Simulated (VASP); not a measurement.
A run of VASP 6.6.1 is set up as follows.

File INCAR:

```
PREC     = Accurate       # precision mode
ENCUT    = 520            # plane-wave cutoff, eV
EDIFF    = 1E-6           # SCF threshold, eV
ISMEAR   = 0              # smearing method
SIGMA    = 0.1            # smearing width, eV
LREAL    = F              # projectors in reciprocal space
LASPH    = T              # aspherical terms in the spheres
NELM     = 80             # most SCF steps
ALGO     = Normal         # electronic algorithm
ISIF     = 2              # what is computed and relaxed
LWAVE    = F              # write WAVECAR
LCHARG   = F              # write CHGCAR
GGA      = PE             # functional
NBANDS   = 38             # bands
```

Contents of KPOINTS:

```
regular mesh
0
Gamma
  6 6 6
```

The input POSCAR:

```
PrHRh3
1.0
    2.9531482532      1.7050009389      2.4153627048
   -2.9531482532      1.7050009389      2.4153627048
    0.0000000000     -3.4100018778      2.4153627049
Pr H Rh
1 1 3
Direct
    0.9948584604      0.9948584604      0.9948584604
    0.5696570666      0.5696570666      0.5696570666
    0.4931433376      0.0028636177      0.4931433376
    0.4931433376      0.4931433376      0.0028636177
    0.0028636177      0.4931433376      0.4931433376
```

Potentials or basis: VASP PAW PBE potentials, release 64 (Pr, H, Rh_pv).

The run is started by

```sh
$ cat potpaw_PBE.64/Pr/POTCAR potpaw_PBE.64/H/POTCAR potpaw_PBE.64/Rh_pv/POTCAR > POTCAR
$ mpirun -np 1 vasp_std > vasp.out
```

Question: What does it give for the pressure?

Answer: -8.7 GPa.

Question: What does it give for the largest force?

Answer: 0.180 eV/Å.

Forces in eV/Å, atoms in the order of the input:
```
Pr   0.000  0.000  0.180
H    0.000  0.000 -0.007
Rh   0.049 -0.028 -0.058
Rh   0.000  0.057 -0.058
Rh  -0.049 -0.028 -0.058
```

Caveat: spin-orbit coupling is left out, which moves the levels of the heavy elements; without U or exact exchange the f levels are misplaced, which can close gaps and shift moments and volumes. Spin polarisation is off, so any magnetic state and its effect on volume and gap are missing.

The PBE single point behind this (5 atoms in its input) took 52 s (wall time) on one MPI rank of Intel Xeon 6975P-C (Granite Rapids). The host was shared with other jobs, which can slow a run.
